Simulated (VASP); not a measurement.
Input of a VASP 6.6.1 run:

Contents of INCAR:

```
PREC     = Accurate       # precision mode
ENCUT    = 520            # plane-wave cutoff, eV
EDIFF    = 1E-6           # SCF threshold, eV
ISMEAR   = -1             # smearing method
SIGMA    = 0.1            # smearing width, eV
LREAL    = False          # projectors in reciprocal space
LASPH    = True           # aspherical terms in the spheres
NELM     = 60             # most SCF steps
ALGO     = Normal         # electronic algorithm
ISIF     = 2              # what is computed and relaxed
LWAVE    = False          # write WAVECAR
LCHARG   = False          # write CHGCAR
GGA      = PS             # functional
NBANDS   = 12             # bands
```

Contents of KPOINTS:

```
Automatic mesh
0
Gamma
  15 15 15
```

Contents of POSCAR:

```
Cr
1.0
    2.2437341578      0.0000000000      0.0000000000
    0.0000000000      2.2437341578      0.0000000000
    0.0000000000      0.0000000000      2.2437341578
Cr
1
Direct
    0.0000000000      0.0000000000      0.0000000000
```

Potentials or basis: VASP PAW PBE potentials, release 64 (Cr_pv).

The run is started by

```console
$ cat potpaw_PBE.64/Cr_pv/POTCAR > POTCAR
$ mpirun -np 1 vasp_std > vasp.out
```

(1) Predict the pressure.

(2) What does it give for the band gap on the k mesh?

Answers

(1) 21.2 GPa.

(2) zero (band 6 reaches 12.38 eV, above the bottom of band 7 at 10.39 eV).

Caveat: the PAW data sets were made with another functional, which shifts forces and pressure a little; the run has no spin polarisation.

Time and hardware: the PBEsol single point behind this took 6.8 s of wall time on one MPI rank of Intel Xeon 6975P-C. The host was shared, so the time is rough.
